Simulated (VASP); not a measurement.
Input of a VASP 6.6.1 run:

INCAR

```
SYSTEM = W4C3
PREC     = Accurate       ! precision mode
ENCUT    = 520            ! plane-wave cutoff, eV
EDIFF    = 1E-6           ! SCF threshold, eV
ISMEAR   = 1              ! smearing method
SIGMA    = 0.1            ! smearing width, eV
LREAL    = .FALSE.        ! projectors in reciprocal space
LASPH    = .TRUE.         ! aspherical terms in the spheres
NELM     = 120            ! most SCF steps
ALGO     = Normal         ! electronic algorithm
ISIF     = 2              ! what is computed and relaxed
LWAVE    = .FALSE.        ! write WAVECAR
LCHARG   = .FALSE.        ! write CHGCAR
LDIPOL   = .TRUE.       
IDIPOL   = 3            
DIPOL    = 0.5 0.5 0.341
GGA      = PE             ! functional
IVDW     = 12             ! dispersion correction
NBANDS   = 43             ! bands
GGA_COMPAT= .FALSE.      
NELMDL   = -8
```

KPOINTS

```
regular mesh
0
G
  15 15 1
  0 0 0
```

POSCAR

```
W4C3
1.0
    1.4511908809      2.5135363372      0.0000000000
   -2.9023817618      0.0000000000      0.0000000000
    0.0000000000      0.0000000000     29.9681976580
W C
4 3
Direct
    0.0000000000      0.0000000000      0.2002122406
    0.0000000000      0.0000000000      0.2934638861
    0.0000000000      0.0000000000      0.3880801078
    0.0000000000      0.0000000000      0.4814643040
    0.6666666667      0.3333333333      0.2455763746
    0.6666666667      0.3333333333      0.3408863940
    0.6666666667      0.3333333333      0.4359513526
```

Potentials or basis: VASP PAW PBE potentials, release 64 (W_sv, C).

Launch:

```bash
$ cat potpaw_PBE.64/W_sv/POTCAR potpaw_PBE.64/C/POTCAR > POTCAR
$ mpirun -np 1 vasp_std > vasp.out
```

Problem. Estimate the dispersion energy per atom.

Solution. -0.386 eV.

Problem. Estimate the largest force.

Solution. 0.109 eV/Å.

Problem. Predict the band gap on the k mesh.

Solution. Zero (bands 34 and 35 overlap by 0.68 eV).

Forces in eV/Å, atoms in the order of the input:
```
W    0.000  0.000 -0.059
W    0.000  0.000 -0.013
W    0.000  0.000  0.109
W    0.000  0.000 -0.030
C    0.000  0.000 -0.008
C    0.000  0.000 -0.074
C    0.000  0.000  0.074
```

Caveat: spin-orbit coupling is left out, which moves the levels of the heavy elements.

Timing: the PBE+D3(BJ) single point behind this (7 atoms in its input) needed 9.8 min of wall time on one MPI rank of Intel Xeon (Emerald Rapids). The host was shared with other jobs, which can slow a run.
